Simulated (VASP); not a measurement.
# MoS2 (v_n3.pb) in VASP: single point with PBEsol+D4

Aim: the single point of MoS2 (v_n3.pb) with PBEsol+D4.

Program: VASP 6.6.1. These are calculated values, not measurements. Logs are shortened: lines on timing, memory, paths and dates and some standing lists are left out, and cuts for length are marked.

### Step 1. The cell of the first run

The cell holds a slab with vacuum, 3 atoms: a = 3.125 Å, b = 3.125 Å, c = 25.111 Å, α = 90.00°, β = 90.00°, γ = 120.00°.

### Step 2. Single point, PBEsol+D4

INCAR

```
PREC     = Accurate       # precision mode
ENCUT    = 400            # plane-wave cutoff, eV
EDIFF    = 1E-6           # SCF threshold, eV
ISMEAR   = 0              # smearing method
SIGMA    = 0.04           # smearing width, eV
LREAL    = False          # projectors in reciprocal space
LASPH    = True           # aspherical terms in the spheres
NELM     = 120            # most SCF steps
ALGO     = Normal         # electronic algorithm
ISIF     = 2              # what is computed and relaxed
LWAVE    = False          # write WAVECAR
LCHARG   = True           # write CHGCAR
LDIPOL   = True         
IDIPOL   = 3            
DIPOL    = 0.5 0.5 0.616
GGA      = PS             # functional
IVDW     = 13             # dispersion correction
LELF     = True           # ELF
LVHAR    = True         
LVACPOTAV= True         
NBANDS   = 20             # bands
GGA_COMPAT= False        
NELMDL   = -8
```

KPOINTS

```
Automatic mesh
0
Gamma
  12 12 1
```

POSCAR

```
MoS2
1.0
    3.1251710182      0.0000000000      0.0000000000
   -1.5625855091      2.7064774930      0.0000000000
    0.0000000000      0.0000000000     25.1112758848
S Mo
2 1
Direct
    0.6666666667      0.3333333333      0.5512485956
    0.6666666667      0.3333333333      0.6796306490
    0.3333333333      0.6666666667      0.6182375050
```

Potentials or basis: VASP PAW PBE potentials, release 64 (S, Mo_sv).

Launch:

```console
> cat potpaw_PBE.64/S/POTCAR potpaw_PBE.64/Mo_sv/POTCAR > POTCAR
> mpirun -np 1 vasp_std > vasp.out
```

OUTCAR:

```text
PREC = Accurate
   ENCUT = 400
   EDIFF = 1E-6
   ISMEAR = 0
   LREAL = False
   LASPH = True
   NELM = 120
   ISIF = 2
   GGA = PS
   IVDW = 13
   NELMDL = -8

 ion  position               nearest neighbor table
   1  0.667  0.333  0.551-   3 2.47   3 2.47   3 2.47
   2  0.667  0.333  0.680-   3 2.37   3 2.37   3 2.37
   3  0.333  0.667  0.618-   2 2.37   2 2.37   2 2.37   1 2.47   1 2.47   1 2.47

  LATTYP: Found a hexagonal cell.
 ALAT       =     3.1251710182
 C/A-ratio  =     8.0351685519

  Lattice vectors:

 A1 = (   3.1251710182,   0.0000000000,   0.0000000000)
 A2 = (  -1.5625855091,   2.7064774930,   0.0000000000)
 A3 = (   0.0000000000,   0.0000000000,  25.1112758848)

Analysis of symmetry for initial positions (statically):
=====================================================================
 Subroutine PRICEL returns:
 Original cell was already a primitive cell.

 Routine SETGRP: Setting up the symmetry group for a
 hexagonal supercell.

 Subroutine GETGRP returns: Found  6 space group operations
 (whereof  6 operations were pure point group operations)
 out of a pool of 24 trial point group operations.

The static configuration has the point symmetry C_3v.

Analysis of symmetry for dynamics (positions and initial velocities):
=====================================================================
 Subroutine PRICEL returns:
 Original cell was already a primitive cell.

 Routine SETGRP: Setting up the symmetry group for a
 hexagonal supercell.

 Subroutine GETGRP returns: Found  6 space group operations
 (whereof  6 operations were pure point group operations)
 out of a pool of 24 trial point group operations.

The dynamic configuration has the point symmetry C_3v.

 Subroutine INISYM returns: Found  6 space group operations
 (whereof  6 operations are pure point group operations),
 and found     1 'primitive' translations

----------------------------------------------------------------------------------------

                                     Primitive cell

  volume of cell :     212.3963

  direct lattice vectors                    reciprocal lattice vectors
     3.125171018  0.000000000  0.000000000     0.319982489  0.184741976  0.000000000
    -1.562585509  2.706477493  0.000000000     0.000000000  0.369483952  0.000000000
     0.000000000  0.000000000 25.111275885     0.000000000  0.000000000  0.039822748

  length of vectors
     3.125171018  3.125171018 25.111275885     0.369483952  0.369483952  0.039822748

  position of ions in fractional coordinates (direct lattice)
     0.666666667  0.333333333  0.551248596
     0.666666667  0.333333333  0.679630649
     0.333333333  0.666666667  0.618237505

  ion indices of the primitive-cell ions
   primitive index   ion index
                 1           1
                 2           2
                 3           3

----------------------------------------------------------------------------------------

 KPOINTS: Automatic mesh

Automatic generation of k-mesh.
 Grid dimensions read from file:
 generate k-points for:   12   12    1

 Generating k-lattice:

  Cartesian coordinates                     Fractional coordinates (reciprocal lattice)
     0.026665207  0.015395165  0.000000000     0.083333333  0.000000000  0.000000000
     0.000000000  0.030790329  0.000000000     0.000000000  0.083333333  0.000000000
     0.000000000  0.000000000  0.039822748     0.000000000  0.000000000  1.000000000

  Length of vectors
     0.030790329  0.030790329  0.039822748

  Shift w.r.t. Gamma in fractional coordinates (k-lattice)
     0.000000000  0.000000000  0.000000000

 Subroutine IBZKPT returns following result:
 ===========================================

 Found     19 irreducible k-points:

 Following reciprocal coordinates:
            Coordinates               Weight
  0.000000  0.000000  0.000000      1.000000
  0.083333  0.000000  0.000000      6.000000
  0.166667  0.000000  0.000000      6.000000
  0.250000  0.000000  0.000000      6.000000
  0.333333  0.000000  0.000000      6.000000
  0.416667 -0.000000  0.000000      6.000000
[... 11 lines left out ...]
  0.333333  0.250000  0.000000     12.000000
  0.333333  0.333333  0.000000      2.000000
   k-points           NKPTS =     19   k-points in BZ     NKDIM =     19   number of bands    NBANDS=     20
   number of dos      NEDOS =    301   number of ions     NIONS =      3
   total plane-waves  NPLWV =  67200
   dimension x,y,z NGX =    20 NGY =   20 NGZ =  168
   dimension x,y,z NGXF=    40 NGYF=   40 NGZF=  336
   ions per type =               2   1
   NGX,Y,Z   is equivalent  to a cutoff of  10.64, 10.64, 11.12 a.u.
   NGXF,Y,Z  is equivalent  to a cutoff of  21.28, 21.28, 22.24 a.u.
 SYSTEM =  unknown system
   PREC   = accura    normal or accurate (medium, high low for compatibility)
   ISTART =      0    job   : 0-new  1-cont  2-samecut
   ICHARG =      2    charge: 1-file 2-atom 10-const
   ISPIN  =      1    spin polarized calculation?
   LNONCOLLINEAR =      F non collinear calculations
   LSORBIT =      F    spin-orbit coupling
   LASPH  =      T    aspherical Exc in radial PAW
   ENCUT  =  400.0 eV  29.40 Ry    5.42 a.u.   5.10  5.10 40.95*2*pi/ulx,y,z
   NELM   =    120;   NELMIN=  2; NELMDL= -8     # of ELM steps
   EDIFF  = 0.1E-05   stopping-criterion for ELM
   LREAL  =      F    real-space projection
   EDIFFG = 0.1E-04   stopping-criterion for IOM
   NSW    =      0    number of steps for IOM
   IBRION =     -1    ionic relax: 0-MD 1-quasi-New 2-CG
   NFREE  =      0    steps in history (QN), initial steepest desc. (CG)
   ISIF   =      2    stress and relaxation
   ISYM   =      2    0-nonsym 1-usesym 2-fastsym
   POTIM  = 0.5000    time-step for ionic-motion
   TEBEG  =    0.0;   TEEND  =   0.0 temperature during run
   PSTRESS=    0.0 pullay stress
   NELECT =      26.0000    total number of electrons
   NUPDOWN=      -1.0000    fix difference up-down
   EMIN   =  10.00;   EMAX   =-10.00  energy-range for DOS
   EFERMI =   0.00;   METHOD = LEGACY
   ISMEAR =     0;   SIGMA  =   0.04  broadening in eV -4-tet -1-fermi 0-gaus
   EFERMI_NEDOS =   21; number of points for ismear=-14 and -15
   IALGO  =     38    algorithm
   IMIX   =      4    mixing-type and parameters
     AMIX     =   0.40;   BMIX     =  1.00
     AMIX_MAG =   1.60;   BMIX_MAG =  1.00
  volume/ion in A,a.u.               =      70.80       477.77
  Fermi-wavevector in a.u.,A,eV,Ry     =   0.812862  1.536087  8.989982  0.660745
  Thomas-Fermi vector in A             =   1.922482
   LORBIT       =      0    0 simple, 1 ext, 2 COOP (PROOUT), +10 PAW based schemes
   GGA     = PS    functional components
   LHFCALC =     F    Hartree Fock is set to
   AEXX    =    0.0000 exact exchange contribution
   IVDW    =    13    specifies the selected vdW correction
   LEPSILON=     F    determine dielectric tensor
   LRPA    =     F    only Hartree local field effects (RPA)
 non-spin polarized calculation
 Gauss-broadening in eV      SIGMA  =   0.04
  energy-cutoff  :      400.00
  volume of cell :      212.40
 maximum number of plane-waves:      3883
   NGX = 11   NGY = 11   NGZ = 81

 dipolmoment           0.000000      0.000000     -0.005487 electrons x Angstroem

 number of electron      26.0000003 magnetization

 dipolmoment           0.000000      0.000000      0.003809 electrons x Angstroem

 Free energy of the ion-electron system (eV)
  ---------------------------------------------------
  ext. energy  EPLUGINS =         0.00000000
  ---------------------------------------------------
  free energy    TOTEN  =       -23.30805621 eV

  energy without entropy =      -23.30805621  energy(sigma->0) =      -23.30805621

 E-fermi :  -2.3689     XC(G=0):  -3.1455

 val. band max:       -2.6798314239   @ k =   0.3333   0.3333   0.0000
 cond. band min:      -0.9855656192   @ k =   0.1667   0.1667   0.0000
 fundamental gap:      1.6942658047
 Fermi energy:        -2.3688876749

 k-point     1 :       0.0000    0.0000    0.0000
  band No.  band energies     occupation
      1     -63.4070      2.00000
      2     -37.6170      2.00000
      3     -37.3264      2.00000
      4     -37.3264      2.00000
      5     -16.8287      2.00000
      6     -15.6241      2.00000
[... 12 lines left out ...]
     19       2.9131      0.00000
     20       3.3334      0.00000

 k-point     2 :       0.0833    0.0000    0.0000
  band No.  band energies     occupation
      1     -63.4039      2.00000
      2     -37.6111      2.00000
      3     -37.3566      2.00000
      4     -37.3332      2.00000
      5     -16.7191      2.00000
      6     -15.5719      2.00000
[... 12 lines left out ...]
     19       3.0584      0.00000
     20       3.4950      0.00000

 k-point     3 :       0.1667    0.0000    0.0000
  band No.  band energies     occupation
      1     -63.3952      2.00000
      2     -37.5951      2.00000
      3     -37.4392      2.00000
      4     -37.3521      2.00000
      5     -16.4065      2.00000
      6     -15.4224      2.00000
[... 12 lines left out ...]
     19       3.4731      0.00000
     20       3.9252      0.00000

 k-point     4 :       0.2500    0.0000    0.0000
  band No.  band energies     occupation
      1     -63.3833      2.00000
      2     -37.5739      2.00000
      3     -37.5497      2.00000
      4     -37.3777      2.00000
      5     -15.9417      2.00000
      6     -15.1983      2.00000
[... 314 lines left out ...]
 k-point    18 :       0.3333    0.2500    0.0000
  band No.  band energies     occupation
      1     -63.3551      2.00000
      2     -37.6915      2.00000
      3     -37.5581      2.00000
      4     -37.5201      2.00000
      5     -14.6885      2.00000
      6     -14.3876      2.00000
[... 12 lines left out ...]
     19       5.5288      0.00000
     20       6.6415      0.00000

 k-point    19 :       0.3333    0.3333    0.0000
  band No.  band energies     occupation
      1     -63.3535      2.00000
      2     -37.6564      2.00000
      3     -37.6118      2.00000
      4     -37.5171      2.00000
      5     -14.6235      2.00000
      6     -14.3102      2.00000
[... 12 lines left out ...]
     19       4.7546      0.00000
     20       6.9472      0.00000

------------------------ aborting loop because EDIFF is reached ----------------------------------------

  DFT-D4 for vdW energy calculation

  Edisp (eV):   -0.50948

  FORCE on cell =-STRESS in cart. coord.  units (eV):
  Direction    XX          YY          ZZ          XY          YZ          ZX
  --------------------------------------------------------------------------------------
  -------------------------------------------------------------------------------------
  Total      -0.94229    -0.94229    -2.94711     0.00000     0.00000     0.00000
  in kB      -7.10801    -7.10801   -22.23108     0.00000     0.00000     0.00000
  external pressure =      -12.15 kB  Pullay stress =        0.00 kB

 VOLUME and BASIS-vectors are now :
 -----------------------------------------------------------------------------
  energy-cutoff  :      400.00
  volume of cell :      212.40
      direct lattice vectors                 reciprocal lattice vectors
     3.125171018  0.000000000  0.000000000     0.319982489  0.184741976  0.000000000
    -1.562585509  2.706477493  0.000000000     0.000000000  0.369483952  0.000000000
     0.000000000  0.000000000 25.111275885     0.000000000  0.000000000  0.039822748

 POSITION                                       TOTAL-FORCE (eV/Angst)
 -----------------------------------------------------------------------------------
      1.56259      0.90216     13.84256        -0.000000      0.000000      1.826159
      1.56259      0.90216     17.06639        -0.000000      0.000000      0.148913
     -0.00000      1.80432     15.52473         0.000000     -0.000000     -1.975071
 -----------------------------------------------------------------------------------
    total drift:                                0.000001     -0.000001      0.000133

  FREE ENERGIE OF THE ION-ELECTRON SYSTEM (eV)
  ---------------------------------------------------
  free  energy   TOTEN  =       -23.8175401760 eV

  energy  without entropy=      -23.8175401760  energy(sigma->0) =      -23.81754018

 vacuum level on the upper side and lower side of the slab         3.228         3.146
```

Run time: 2.7 min. Hardware: 1 thread of Intel Xeon 8259CL, shared host; peak memory 0.26 GiB.

Results:

```yaml
Free_energy: -23.8175 eV
Largest_force: 1.975 eV/Å
Band_gap_on_the_k_mesh: 1.69 eV, indirect (least direct gap 1.95 eV)
Dispersion_energy_per_atom: -0.170 eV
```

Forces in eV/Å, atoms in the order of the input:
```
S    0.000  0.000  1.826
S    0.000  0.000  0.149
Mo   0.000  0.000 -1.975
```

Caveat: the PAW data sets were made with another functional, which shifts forces and pressure a little.
